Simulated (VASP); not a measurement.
# SiGe3 (R3m) in VASP: single point with PBE

Aim: the single point of SiGe3 with PBE.

Program: VASP 6.6.1. These are calculated values, not measurements. Logs are shortened: lines on timing, memory, paths and dates and some standing lists are left out, and cuts for length are marked.

### 1 The cell of the first run

It takes space group R3m (No. 160, trigonal). The conventional cell has a = 3.968 Å, b = 3.968 Å, c = 19.402 Å, α = 90.00°, β = 90.00°, γ = 120.00°. Si (site symmetry 3m) has 4 Ge at 2.40 to 2.42 Å within 3.2 Å. Within 3.2 Å of Ge (site symmetry 3m) lie 4 Ge at 2.44 to 2.46 Å. Ge (site symmetry 3m) has 3 Si at 2.42 Å and 1 Ge at 2.46 Å within 3.2 Å. Ge (site symmetry 3m) has 1 Si at 2.40 Å and 3 Ge at 2.44 Å within 3.2 Å.

### 2 Single point, PBE

Input file INCAR:

```
ALGO     = Normal         # electronic algorithm
EDIFF    = 1E-6           # SCF threshold, eV
ENCUT    = 500            # plane-wave cutoff, eV
GGA      = PE             # functional
GGA_COMPAT= F            
ISIF     = 2              # what is computed and relaxed
ISMEAR   = 0              # smearing method
LASPH    = T              # aspherical terms in the spheres
LCHARG   = F              # write CHGCAR
LREAL    = F              # projectors in reciprocal space
LWAVE    = F              # write WAVECAR
NBANDS   = 31             # bands
NELM     = 120            # most SCF steps
PREC     = Accurate       # precision mode
SIGMA    = 0.01           # smearing width, eV
```

Input file KPOINTS:

```
k-points
0
Gamma
  4 4 4
```

Input file POSCAR:

```
SiGe3
1.0
    1.9838896618      1.1453992303      6.4671925845
   -1.9838896618      1.1453992303      6.4671925845
    0.0000000000     -2.2907984605      6.4671925845
Si Ge
1 3
Direct
    1.0000856422      0.0000856422      0.0000856422
    0.5000462098      0.5000462098      0.5000462098
    0.3734068851      0.3734068851      0.3734068851
    0.8764612630      0.8764612630      0.8764612630
```

Potentials or basis: VASP PAW PBE potentials, release 64 (Si, Ge_d).

Started as:

```
> cat potpaw_PBE.64/Si/POTCAR potpaw_PBE.64/Ge_d/POTCAR > POTCAR
> mpirun -np 1 vasp_std > vasp.out
```

OUTCAR:

```text
EDIFF = 1E-6
   ENCUT = 500
   GGA = PE
   ISIF = 2
   ISMEAR = 0
   LASPH = T
   LREAL = F
   NELM = 120
   PREC = Accurate

 ion  position               nearest neighbor table
   1  0.000  0.000  0.000-   4 2.40   3 2.42   3 2.42   3 2.42
   2  0.500  0.500  0.500-   4 2.44   4 2.44   4 2.44   3 2.46
   3  0.373  0.373  0.373-   1 2.42   1 2.42   1 2.42   2 2.46
   4  0.876  0.876  0.876-   1 2.40   2 2.44   2 2.44   2 2.44

  LATTYP: Found a trigonal (rhomboedric) cell.
 ALAT       =     6.8609283273
 COS(alpha) =     0.8327757491

  Lattice vectors:

 A1 = (   1.9838896618,   1.1453992303,   6.4671925845)
 A2 = (  -1.9838896618,   1.1453992303,   6.4671925845)
 A3 = (   0.0000000000,  -2.2907984605,   6.4671925845)

Analysis of symmetry for initial positions (statically):
=====================================================================
 Subroutine PRICEL returns:
 Original cell was already a primitive cell.

 Routine SETGRP: Setting up the symmetry group for a
 trigonal (rhombohedral) supercell.

 Subroutine GETGRP returns: Found  6 space group operations
 (whereof  6 operations were pure point group operations)
 out of a pool of 12 trial point group operations.

The static configuration has the point symmetry C_3v.

Analysis of symmetry for dynamics (positions and initial velocities):
=====================================================================
 Subroutine PRICEL returns:
 Original cell was already a primitive cell.

 Routine SETGRP: Setting up the symmetry group for a
 trigonal (rhombohedral) supercell.

 Subroutine GETGRP returns: Found  6 space group operations
 (whereof  6 operations were pure point group operations)
 out of a pool of 12 trial point group operations.

The dynamic configuration has the point symmetry C_3v.

 Subroutine INISYM returns: Found  6 space group operations
 (whereof  6 operations are pure point group operations),
 and found     1 'primitive' translations

----------------------------------------------------------------------------------------

                                     Primitive cell

  volume of cell :      88.1742

[... 74 lines left out ...]
   ISPIN  =      1    spin polarized calculation?
   LNONCOLLINEAR =      F non collinear calculations
   LSORBIT =      F    spin-orbit coupling
   LASPH  =      T    aspherical Exc in radial PAW
   ENCUT  =  500.0 eV  36.75 Ry    6.06 a.u.  12.51 12.51 12.51*2*pi/ulx,y,z
   NELM   =    120;   NELMIN=  2; NELMDL= -5     # of ELM steps
   EDIFF  = 0.1E-05   stopping-criterion for ELM
   LREAL  =      F    real-space projection
   EDIFFG = 0.1E-04   stopping-criterion for IOM
   NSW    =      0    number of steps for IOM
   IBRION =     -1    ionic relax: 0-MD 1-quasi-New 2-CG
   NFREE  =      0    steps in history (QN), initial steepest desc. (CG)
   ISIF   =      2    stress and relaxation
   ISYM   =      2    0-nonsym 1-usesym 2-fastsym
   POTIM  = 0.5000    time-step for ionic-motion
   TEBEG  =    0.0;   TEEND  =   0.0 temperature during run
   PSTRESS=    0.0 pullay stress
   NELECT =      46.0000    total number of electrons
   NUPDOWN=      -1.0000    fix difference up-down
   EMIN   =  10.00;   EMAX   =-10.00  energy-range for DOS
   EFERMI =   0.00;   METHOD = LEGACY
   ISMEAR =     0;   SIGMA  =   0.01  broadening in eV -4-tet -1-fermi 0-gaus
   EFERMI_NEDOS =   21; number of points for ismear=-14 and -15
   IALGO  =     38    algorithm
   IMIX   =      4    mixing-type and parameters
     AMIX     =   0.40;   BMIX     =  1.00
     AMIX_MAG =   1.60;   BMIX_MAG =  1.00
  volume/ion in A,a.u.               =      22.04       148.76
  Fermi-wavevector in a.u.,A,eV,Ry     =   1.317893  2.490457 23.631185  1.736843
  Thomas-Fermi vector in A             =   2.447902
   LORBIT       =      0    0 simple, 1 ext, 2 COOP (PROOUT), +10 PAW based schemes
   GGA     = PE    functional components
   LHFCALC =     F    Hartree Fock is set to
   AEXX    =    0.0000 exact exchange contribution
   IVDW    =     0    specifies the selected vdW correction
   LEPSILON=     F    determine dielectric tensor
   LRPA    =     F    only Hartree local field effects (RPA)
 non-spin polarized calculation
 Gauss-broadening in eV      SIGMA  =   0.01
  energy-cutoff  :      500.00
  volume of cell :       88.17
 maximum number of plane-waves:      2253
   NGX = 25   NGY = 25   NGZ = 25

 number of electron      46.0000021 magnetization

 Free energy of the ion-electron system (eV)
  ---------------------------------------------------
  ext. energy  EPLUGINS =         0.00000000
  ---------------------------------------------------
  free energy    TOTEN  =       -18.64489024 eV

  energy without entropy =      -18.64489024  energy(sigma->0) =      -18.64489024

 E-fermi :   5.2903     XC(G=0):  -9.7825

 val. band max:        5.1935600704   @ k =   0.0000   0.0000   0.0000
 cond. band min:       5.5774828547   @ k =   0.0000   0.0000   0.0000
 fundamental gap:      0.3839227843
 Fermi energy:         5.2902677487

 k-point     1 :       0.0000    0.0000    0.0000
  band No.  band energies     occupation
      1     -19.4845      2.00000
      2     -19.4845      2.00000
      3     -19.4824      2.00000
      4     -19.4175      2.00000
      5     -19.4175      2.00000
      6     -19.3485      2.00000
[... 431 lines left out ...]
     30      10.7907      0.00000
     31      11.3192      0.00000

------------------------ aborting loop because EDIFF is reached ----------------------------------------

  FORCE on cell =-STRESS in cart. coord.  units (eV):
  Direction    XX          YY          ZZ          XY          YZ          ZX
  --------------------------------------------------------------------------------------
  -------------------------------------------------------------------------------------
  Total        1.6767445      1.6767445      0.9449907      0.0000000      0.0000000     -0.0000000
  in kB       30.4674439     30.4674439     17.1710436      0.0000000      0.0000000     -0.0000000
  external PRESSURE =      26.0353104 kB  Pullay stress =       0.0000000 kB

 VOLUME and BASIS-vectors are now :
 -----------------------------------------------------------------------------
  energy-cutoff  :      500.00
  volume of cell :       88.17
      direct lattice vectors                 reciprocal lattice vectors
     1.983889662  1.145399230  6.467192585     0.252030145  0.145509672  0.051542200
    -1.983889662  1.145399230  6.467192585    -0.252030145  0.145509672  0.051542200
     0.000000000 -2.290798461  6.467192585     0.000000000 -0.291019345  0.051542200

 POSITION                                       TOTAL-FORCE (eV/Angst)
 -----------------------------------------------------------------------------------
      0.00000      0.00000      0.00166         0.000000      0.000000      0.000085
      0.00000      0.00000      9.70169         0.000000      0.000000      0.008583
      0.00000      0.00000      7.24468         0.000000     -0.000000     -0.076086
      0.00000      0.00000     17.00473         0.000000      0.000000      0.067418
 -----------------------------------------------------------------------------------
    total drift:                                0.000000     -0.000000      0.000271

  FREE ENERGIE OF THE ION-ELECTRON SYSTEM (eV)
  ---------------------------------------------------
  free  energy   TOTEN  =       -18.6448902426 eV

  energy  without entropy=      -18.6448902426  energy(sigma->0) =      -18.64489024
```

OSZICAR:

```text
N       E                     dE             d eps       ncg     rms          rms(c)
DAV:   1     0.386730728504E+03    0.38673E+03   -0.22298E+04   961   0.361E+03
DAV:   2     0.488704683635E+02   -0.33786E+03   -0.32264E+03   806   0.773E+02
DAV:   3    -0.153757825138E+02   -0.64246E+02   -0.63368E+02   946   0.188E+02
DAV:   4    -0.187927364764E+02   -0.34170E+01   -0.34130E+01   939   0.496E+01
DAV:   5    -0.188693335143E+02   -0.76597E-01   -0.76592E-01   925   0.845E+00    0.518E+00
DAV:   6    -0.187150609859E+02    0.15427E+00   -0.77285E-02  1110   0.441E+00    0.310E+00
DAV:   7    -0.186403359456E+02    0.74725E-01   -0.15221E-01   855   0.299E+00    0.229E-01
DAV:   8    -0.186433360326E+02   -0.30001E-02   -0.14604E-02  1051   0.217E+00    0.143E-01
DAV:   9    -0.186446651585E+02   -0.13291E-02   -0.20219E-03   883   0.125E+00    0.555E-02
DAV:  10    -0.186448360858E+02   -0.17093E-03   -0.29023E-04  1036   0.482E-01    0.299E-02
DAV:  11    -0.186448846322E+02   -0.48546E-04   -0.99621E-05   929   0.137E-01    0.821E-03
DAV:  12    -0.186448896024E+02   -0.49702E-05   -0.17255E-05   954   0.510E-02    0.286E-03
DAV:  13    -0.186448902426E+02   -0.64019E-06   -0.98160E-07   572   0.555E-02
   1 F= -.18644890E+02 E0= -.18644890E+02  d E =-.426016E-44
```

stdout:

```text
POSCAR found type information on POSCAR SiGe
 POSCAR found :  2 types and       4 ions
 scaLAPACK will be used
 LDA part: xc-table for (Slater+PW92), standard interpolation
 POSCAR, INCAR and KPOINTS ok, starting setup
 FFT: planning ... GRIDC
 FFT: planning ... GRID_SOFT
 FFT: planning ... GRID
 WAVECAR not read
 entering main loop
```

Run time: 54 s. Hardware: 1 thread of Intel Xeon Platinum 8375C at 2.90GHz (Ice Lake), shared host; peak memory 0.34 GiB.

Results:

| Quantity | Value |
| --- | --- |
| Free energy | -18.6449 eV |
| Pressure | 2.6 GPa |
| Largest force | 0.076 eV/Å |
| Band gap on the k mesh | 0.38 eV |

Forces in eV/Å, atoms in the order of the input:
```
Si   0.000  0.000  0.000
Ge   0.000  0.000  0.009
Ge   0.000  0.000 -0.076
Ge   0.000  0.000  0.067
```

Stress tensor (GPa, compression positive):
```
3.05 0.00 0.00
0.00 3.05 0.00
0.00 0.00 1.72
```

Caveat: the k points lie up to 0.46 Å⁻¹ apart.
